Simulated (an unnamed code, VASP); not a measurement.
**One calculation of BP, two programs**

File POSCAR:

```
BP
1.0
    0.0756105226      2.3439262006      2.3439262006
    2.3439262006      0.0756105226      2.3439262006
    2.3439262006      2.3439262006      0.0756105226
B P
1 1
Direct
    0.0007084724      0.0007084724      0.0007084724
    0.2492915276      0.2492915276      0.2492915276
```

INCAR.step1

```
PREC = Accurate
ENCUT = 520
ISMEAR = 0
SIGMA = 0.01
LREAL = False
LASPH = True
NELM = 60
NBANDS = 11
GGA = PE
ALGO = Normal
EDIFF = 1E-4
LWAVE = True
LCHARG = False
```

Contents of INCAR.step2:

```
PREC = Accurate
ENCUT = 520
EDIFF = 1E-6
ISMEAR = 0
SIGMA = 0.01
LREAL = False
LASPH = True
NELM = 60
ALGO = Normal
ISIF = 2
LWAVE = False
LCHARG = True
METAGGA = R2SCAN
LMIXTAU = True
LELF = True
LVHAR = True
NBANDS = 11
ISTART = 1
```

Contents of KPOINTS:

```
regular mesh
0
Gamma
  10 10 10
```

Input for the unnamed code:

```yaml
crystal:
  lattice:
    - [0.0756105226, 2.3439262006, 2.3439262006]
    - [2.3439262006, 0.0756105226, 2.3439262006]
    - [2.3439262006, 2.3439262006, 0.0756105226]
  atoms:
    - { symbol: B, position: [0.0007084724, 0.0007084724, 0.0007084724] }
    - { symbol: P, position: [0.2492915276, 0.2492915276, 0.2492915276] }
kpoints:
  mp_grid: { grid: [10, 10, 10] }
  band_path:
    path:
      - [0.0, 0.0, 0.0]
      - [-0.5, -0.5, 0.0]
      - [-0.375, -0.375, 0.25]
      - [-0.375, 0.0, 0.375]
      - [0.0, 0.0, 0.5]
      - [-0.5, -0.25, 0.25]
      - [-0.002604, 0.4375, 0.4375]
    npoints: 1
hamiltonian:
  xc: r2scan
scf:
  occupations: { method: fixed }
  n_extra_bands: 4
output:
  forces: true
  stress: true
  eigenvalues: true
```

Change from the starting cell: shear_111 strain +5.0%.

Alike in both runs: task single point; functional r2SCAN; k mesh 10 × 10 × 10; no spin polarisation.

```csv
,VASP,unnamed code
version,VASP 6.6.1,unnamed code
potentials or method,"VASP PAW PBE potentials, release 64 (B, P)","plane waves, PAW"
plane-wave cutoff (eV),520,500
occupations,"gaussian, width 0.01 eV",fixed
valence electrons in the cell,8,8
```

```tsv
	VASP	unnamed code	unnamed code less VASP
gap on the k mesh at the Fermi level (eV)	1.33	1.30	-0.029
pressure (GPa)	-7.7	-7.2	+0.46
traceless stress, the component that is largest in VASP (GPa)	-5.76	-5.75	+0.011
rms of the force components (eV/Å)	0.003	0.000	-0.0030
```

VASP's potentials were made for PBE, not for r2SCAN. Atom by atom the forces differ by 0.004 eV/Å (rms over components).

Run times:

|  | unnamed code | VASP |
| --- | --- | --- |
| wall time | 3.8 s | not given |
| run on | 2 threads | 1 core |
| processor | not recorded | Intel Xeon Platinum 8488C (Sapphire Rapids) |
| launch command | `dft run input.yaml --threads 2 --pin off --max-ram 2211MiB --backend cpu --events-out ev --progress --plain --runs-dir out` | `mpirun -np 1 vasp_std > vasp.out` |

Each time is that of a single run on a host shared with other jobs, which can slow it. A run may also have computed things that aren't shown. The unnamed code was a development build. These times show the scale of the cost.
